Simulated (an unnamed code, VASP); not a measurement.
## MnS: VASP beside the unnamed code

```
Mn S
1.0
     3.95358    0.00000    0.00000
    -1.97679    3.42390    0.00000
     0.00000    0.00000    6.34253
Mn S
2 2
Direct
  0.66667 0.33333 0.49884
  0.33333 0.66667 0.99884
  0.33333 0.66667 0.62615
  0.66667 0.33333 0.12615
```

Alike in both runs: task single point; functional PBEsol; k mesh 7 × 7 × 4; occupations fermi-dirac, width 0.05 eV; collinear spin; fixed moment 16 μB.

```csv
,VASP,unnamed code
version,VASP 6.6.1,unnamed code
potentials or method,"VASP PAW PBE potentials, release 64 (Mn_sv, S)",unnamed-code PAW
plane-wave cutoff (eV),680,420
valence electrons in the cell,42,42
```

```tsv
	VASP	unnamed code	unnamed code less VASP
rms of the force components (eV/Å)	0.087	0.091	+0.0043
net moment per atom (μB)	4.00	4.00	0.000
size of the moment on the site where the two differ most (μB)	1.04	1.22	+0.183
```

VASP's potentials were made for PBE, not for PBEsol. Site moments also hang on the region over which each program counts them. Atom by atom the forces differ by 0.004 eV/Å (rms over components). The functional is the same, so the differences come from potentials, cutoffs and numerics.

Run times:

|  | VASP | unnamed code |
| --- | --- | --- |
| wall time | not given | 4.8 s |
| run on | 1 core | 2 threads |
| processor | Intel Xeon Platinum 8375C (Ice Lake) | AMD EPYC 7R13 (Zen 3) |
| launch command | `mpirun -np 1 vasp_std > vasp.out` | `dft run input.yaml --threads 2 --pin off --max-ram 5632MiB --backend cpu --events-out ev --progress --plain --runs-dir out` |

Each time is that of a single run on a host shared with other jobs, which can slow it. A time includes anything else that the run computed. The unnamed code was a development build. These times show the scale of the cost.
